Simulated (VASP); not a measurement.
# BaZrO3 (Pm-3m) in VASP: notebook

The runs below take BaZrO3 through single point, with LDA.

Program: VASP 6.6.1. These are calculated values, not measurements. Logs are shortened: lines on timing, memory, paths and dates and some standing lists are left out, and cuts for length are marked.

### 1 The cell of the first run

It takes space group Pm-3m (No. 221, cubic). Conventional cell: a = 4.148 Å, b = 4.148 Å, c = 4.148 Å, α = 90.00°, β = 90.00°, γ = 90.00°. Ba (site symmetry m-3m) has 12 O at 2.93 Å and 8 Zr at 3.59 Å within 3.9 Å. Zr (site symmetry m-3m) has 6 O at 2.07 Å within 2.7 Å. Within 2.7 Å of O (site symmetry 4/mmm) lie 2 Zr at 2.07 Å.

### 2 Single point, LDA

INCAR

```
SYSTEM = BaZrO3
PREC = Accurate
ENCUT = 1340
EDIFF = 1E-6
ISMEAR = 0
SIGMA = 0.02
LREAL = .FALSE.
LASPH = .TRUE.
NELM = 120
ALGO = Normal
ISIF = 2
LWAVE = .FALSE.
LCHARG = .TRUE.
LELF = .TRUE.
LVHAR = .TRUE.
NBANDS = 28
GGA_COMPAT = .FALSE.
```

KPOINTS

```
regular mesh
0
G
  6 6 6
  0 0 0
```

POSCAR

```
BaZrO3
1.0
    4.1475222539      0.0000000000      0.0000000000
    0.0000000000      4.1475222539      0.0000000000
    0.0000000000      0.0000000000      4.1475222539
Ba Zr O
1 1 3
Direct
    0.0000000000      0.0000000000      0.0000000000
    0.5000000000      0.5000000000      0.5000000000
    0.5000000000      0.5000000000      0.0000000000
    0.0000000000      0.5000000000      0.5000000000
    0.5000000000      0.0000000000      0.5000000000
```

Potentials or basis: VASP PAW LDA potentials, release 64 (Ba_sv, Zr_sv, O_h).

Command:

```console
> cat potpaw_LDA.64/Ba_sv/POTCAR potpaw_LDA.64/Zr_sv/POTCAR potpaw_LDA.64/O_h/POTCAR > POTCAR
> mpirun -np 1 vasp_std > vasp.out
```

OUTCAR:

```text
SYSTEM = BaZrO3
   PREC = Accurate
   ENCUT = 1340
   EDIFF = 1E-6
   ISMEAR = 0
   LREAL = .FALSE.
   LASPH = .TRUE.
   NELM = 120
   ISIF = 2

 ion  position               nearest neighbor table
   1  0.000  0.000  0.000-   3 2.93   4 2.93   5 2.93   4 2.93   5 2.93   3 2.93   4 2.93   4 2.93
                             3 2.93   5 2.93   5 2.93   3 2.93   2 3.59   2 3.59   2 3.59   2 3.59
   2  0.500  0.500  0.500-   3 2.07   4 2.07   5 2.07   3 2.07   5 2.07   4 2.07   1 3.59   1 3.59
                             1 3.59   1 3.59   1 3.59   1 3.59   1 3.59   1 3.59
   3  0.500  0.500  0.000-   2 2.07   2 2.07   1 2.93   1 2.93   1 2.93   1 2.93
   4  0.000  0.500  0.500-   2 2.07   2 2.07   1 2.93   1 2.93   1 2.93   1 2.93
   5  0.500  0.000  0.500-   2 2.07   2 2.07   1 2.93   1 2.93   1 2.93   1 2.93

  LATTYP: Found a simple cubic cell.
 ALAT       =     4.1475222539

  Lattice vectors:

 A1 = (   4.1475222539,   0.0000000000,   0.0000000000)
 A2 = (   0.0000000000,   4.1475222539,   0.0000000000)
 A3 = (   0.0000000000,   0.0000000000,   4.1475222539)

Analysis of symmetry for initial positions (statically):
=====================================================================
 Subroutine PRICEL returns:
 Original cell was already a primitive cell.

 Routine SETGRP: Setting up the symmetry group for a
 simple cubic supercell.

 Subroutine GETGRP returns: Found 48 space group operations
 (whereof 48 operations were pure point group operations)
 out of a pool of 48 trial point group operations.

The static configuration has the point symmetry O_h .

Analysis of symmetry for dynamics (positions and initial velocities):
=====================================================================
 Subroutine PRICEL returns:
 Original cell was already a primitive cell.

 Routine SETGRP: Setting up the symmetry group for a
 simple cubic supercell.

 Subroutine GETGRP returns: Found 48 space group operations
 (whereof 48 operations were pure point group operations)
 out of a pool of 48 trial point group operations.

The dynamic configuration has the point symmetry O_h .

 Subroutine INISYM returns: Found 48 space group operations
 (whereof 48 operations are pure point group operations),
 and found     1 'primitive' translations

----------------------------------------------------------------------------------------

                                     Primitive cell

  volume of cell :      71.3454

  direct lattice vectors                    reciprocal lattice vectors
     4.147522254  0.000000000  0.000000000     0.241107808  0.000000000  0.000000000
     0.000000000  4.147522254  0.000000000     0.000000000  0.241107808  0.000000000
     0.000000000  0.000000000  4.147522254     0.000000000  0.000000000  0.241107808

  length of vectors
     4.147522254  4.147522254  4.147522254     0.241107808  0.241107808  0.241107808

  position of ions in fractional coordinates (direct lattice)
     0.000000000  0.000000000  0.000000000
     0.500000000  0.500000000  0.500000000
     0.500000000  0.500000000  0.000000000
     0.000000000  0.500000000  0.500000000
     0.500000000  0.000000000  0.500000000

  ion indices of the primitive-cell ions
   primitive index   ion index
                 1           1
                 2           2
                 3           3
                 4           4
                 5           5

----------------------------------------------------------------------------------------

 KPOINTS: regular mesh

Automatic generation of k-mesh.
 Grid dimensions read from file:
 generate k-points for:    6    6    6

 Generating k-lattice:

  Cartesian coordinates                     Fractional coordinates (reciprocal lattice)
     0.040184635  0.000000000  0.000000000     0.166666667  0.000000000  0.000000000
     0.000000000  0.040184635  0.000000000     0.000000000  0.166666667  0.000000000
     0.000000000  0.000000000  0.040184635     0.000000000  0.000000000  0.166666667

  Length of vectors
     0.040184635  0.040184635  0.040184635

  Shift w.r.t. Gamma in fractional coordinates (k-lattice)
     0.000000000  0.000000000  0.000000000

 Subroutine IBZKPT returns following result:
 ===========================================

 Found     20 irreducible k-points:

 Following reciprocal coordinates:
            Coordinates               Weight
  0.000000  0.000000  0.000000      1.000000
  0.166667  0.000000  0.000000      6.000000
  0.333333  0.000000  0.000000      6.000000
  0.500000  0.000000  0.000000      3.000000
  0.166667  0.166667  0.000000     12.000000
  0.333333  0.166667  0.000000     24.000000
[... 12 lines left out ...]
  0.500000  0.500000  0.333333      6.000000
  0.500000  0.500000  0.500000      1.000000
   k-points           NKPTS =     20   k-points in BZ     NKDIM =     20   number of bands    NBANDS=     28
   number of dos      NEDOS =    301   number of ions     NIONS =      5
   total plane-waves  NPLWV = 125000
   dimension x,y,z NGX =    50 NGY =   50 NGZ =   50
   dimension x,y,z NGXF=   100 NGYF=  100 NGZF=  100
   ions per type =               1   1   3
   NGX,Y,Z   is equivalent  to a cutoff of  20.04, 20.04, 20.04 a.u.
   NGXF,Y,Z  is equivalent  to a cutoff of  40.08, 40.08, 40.08 a.u.
 SYSTEM =  BaZrO3
   PREC   = accura    normal or accurate (medium, high low for compatibility)
   ISTART =      0    job   : 0-new  1-cont  2-samecut
   ICHARG =      2    charge: 1-file 2-atom 10-const
   ISPIN  =      1    spin polarized calculation?
   LNONCOLLINEAR =      F non collinear calculations
   LSORBIT =      F    spin-orbit coupling
   LASPH  =      T    aspherical Exc in radial PAW
   ENCUT  = 1340.0 eV  98.49 Ry    9.92 a.u.  12.38 12.38 12.38*2*pi/ulx,y,z
   NELM   =    120;   NELMIN=  2; NELMDL= -5     # of ELM steps
   EDIFF  = 0.1E-05   stopping-criterion for ELM
   LREAL  =      F    real-space projection
   EDIFFG = 0.1E-04   stopping-criterion for IOM
   NSW    =      0    number of steps for IOM
   IBRION =     -1    ionic relax: 0-MD 1-quasi-New 2-CG
   NFREE  =      0    steps in history (QN), initial steepest desc. (CG)
   ISIF   =      2    stress and relaxation
   ISYM   =      2    0-nonsym 1-usesym 2-fastsym
   POTIM  = 0.5000    time-step for ionic-motion
   TEBEG  =    0.0;   TEEND  =   0.0 temperature during run
   PSTRESS=    0.0 pullay stress
   NELECT =      40.0000    total number of electrons
   NUPDOWN=      -1.0000    fix difference up-down
   EMIN   =  10.00;   EMAX   =-10.00  energy-range for DOS
   EFERMI =   0.00;   METHOD = LEGACY
   ISMEAR =     0;   SIGMA  =   0.02  broadening in eV -4-tet -1-fermi 0-gaus
   EFERMI_NEDOS =   21; number of points for ismear=-14 and -15
   IALGO  =     38    algorithm
   IMIX   =      4    mixing-type and parameters
     AMIX     =   0.40;   BMIX     =  1.00
     AMIX_MAG =   1.60;   BMIX_MAG =  1.00
  volume/ion in A,a.u.               =      14.27        96.29
  Fermi-wavevector in a.u.,A,eV,Ry     =   1.349914  2.550968 24.793459  1.822268
  Thomas-Fermi vector in A             =   2.477462
   LORBIT       =      0    0 simple, 1 ext, 2 COOP (PROOUT), +10 PAW based schemes
   GGA     = CA    functional components
   LHFCALC =     F    Hartree Fock is set to
   AEXX    =    0.0000 exact exchange contribution
   IVDW    =     0    specifies the selected vdW correction
   LEPSILON=     F    determine dielectric tensor
   LRPA    =     F    only Hartree local field effects (RPA)
 non-spin polarized calculation
 Gauss-broadening in eV      SIGMA  =   0.02
  energy-cutoff  :     1340.00
  volume of cell :       71.35
 maximum number of plane-waves:      8025
 NGX is ok and might be reduce to    50
   NGX = 25   NGY = 25   NGZ = 25

 number of electron      39.9999996 magnetization

 Free energy of the ion-electron system (eV)
  ---------------------------------------------------
  ext. energy  EPLUGINS =         0.00000000
  ---------------------------------------------------
  free energy    TOTEN  =       -45.76458685 eV

  energy without entropy =      -45.76458685  energy(sigma->0) =      -45.76458685

 E-fermi :   4.2873     XC(G=0): -11.3980

 val. band max:        4.0254086074   @ k =   0.5000   0.5000   0.5000
 cond. band min:       7.1635788390   @ k =   0.0000   0.0000   0.0000
 fundamental gap:      3.1381702316
 Fermi energy:         4.2872894337

 k-point     1 :       0.0000    0.0000    0.0000
  band No.  band energies     occupation
      1     -42.4386      2.00000
      2     -21.0140      2.00000
      3     -20.8231      2.00000
      4     -20.8231      2.00000
      5     -20.8231      2.00000
      6     -12.0788      2.00000
[... 20 lines left out ...]
     27      11.8658      0.00000
     28      11.8658      0.00000

 k-point     2 :       0.1667    0.0000    0.0000
  band No.  band energies     occupation
      1     -42.4375      2.00000
      2     -21.0943      2.00000
      3     -20.8209      2.00000
      4     -20.8209      2.00000
      5     -20.7978      2.00000
      6     -12.1002      2.00000
[... 20 lines left out ...]
     27      11.8682      0.00000
     28      12.3931      0.00000

 k-point     3 :       0.3333    0.0000    0.0000
  band No.  band energies     occupation
      1     -42.4355      2.00000
      2     -21.2375      2.00000
      3     -20.8165      2.00000
      4     -20.8165      2.00000
      5     -20.7576      2.00000
      6     -12.2389      2.00000
[... 20 lines left out ...]
     27      11.8676      0.00000
     28      12.0773      0.00000

 k-point     4 :       0.5000    0.0000    0.0000
  band No.  band energies     occupation
      1     -42.4345      2.00000
      2     -21.3044      2.00000
      3     -20.8143      2.00000
      4     -20.8143      2.00000
      5     -20.7390      2.00000
      6     -12.3137      2.00000
[... 454 lines left out ...]
     27      12.4385      0.00000
     28      13.1754      0.00000

 k-point    19 :       0.5000    0.5000    0.3333
  band No.  band energies     occupation
      1     -42.4274      2.00000
      2     -21.0944      2.00000
      3     -21.0944      2.00000
      4     -21.0234      2.00000
      5     -20.8669      2.00000
      6     -11.0478      2.00000
[... 20 lines left out ...]
     27      12.7187      0.00000
     28      13.5465      0.00000

 k-point    20 :       0.5000    0.5000    0.5000
  band No.  band energies     occupation
      1     -42.4264      2.00000
      2     -21.0913      2.00000
      3     -21.0913      2.00000
      4     -21.0913      2.00000
      5     -20.8558      2.00000
      6     -10.7197      2.00000
[... 20 lines left out ...]
     27      13.4136      0.00000
     28      13.4136      0.00000

------------------------ aborting loop because EDIFF is reached ----------------------------------------

  FORCE on cell =-STRESS in cart. coord.  units (eV):
  Direction    XX          YY          ZZ          XY          YZ          ZX
  --------------------------------------------------------------------------------------
  -------------------------------------------------------------------------------------
  Total        0.5939980      0.5939980      0.5939980     -0.0000000     -0.0000000      0.0000000
  in kB       13.3391874     13.3391874     13.3391874     -0.0000000     -0.0000000      0.0000000
  external PRESSURE =      13.3391874 kB  Pullay stress =       0.0000000 kB

 VOLUME and BASIS-vectors are now :
 -----------------------------------------------------------------------------
  energy-cutoff  :     1340.00
  volume of cell :       71.35
      direct lattice vectors                 reciprocal lattice vectors
     4.147522254  0.000000000  0.000000000     0.241107808  0.000000000  0.000000000
     0.000000000  4.147522254  0.000000000     0.000000000  0.241107808  0.000000000
     0.000000000  0.000000000  4.147522254     0.000000000  0.000000000  0.241107808

 POSITION                                       TOTAL-FORCE (eV/Angst)
 -----------------------------------------------------------------------------------
      0.00000      0.00000      0.00000         0.000000      0.000000      0.000000
      2.07376      2.07376      2.07376         0.000000      0.000000      0.000000
      2.07376      2.07376      0.00000         0.000000      0.000000      0.000000
      0.00000      2.07376      2.07376         0.000000      0.000000      0.000000
      2.07376      0.00000      2.07376         0.000000      0.000000      0.000000
 -----------------------------------------------------------------------------------
    total drift:                                0.000000     -0.000000      0.000000

  FREE ENERGIE OF THE ION-ELECTRON SYSTEM (eV)
  ---------------------------------------------------
  free  energy   TOTEN  =       -45.7645868496 eV

  energy  without entropy=      -45.7645868496  energy(sigma->0) =      -45.76458685
```

Wall time 2.3 min (1 thread of Intel Xeon Platinum 8259CL at 2.50GHz (Skylake/Cascade Lake), shared host); peak memory 0.4 GiB.

What came out:

```
Free energy            : -45.7646 eV
Pressure               : 1.3 GPa
Band gap on the k mesh : 3.14 eV (least direct gap 3.31 eV)
```

Caveat: spin-orbit coupling is left out, which moves the levels of the heavy elements.

(Continued in part 2 of 2.)
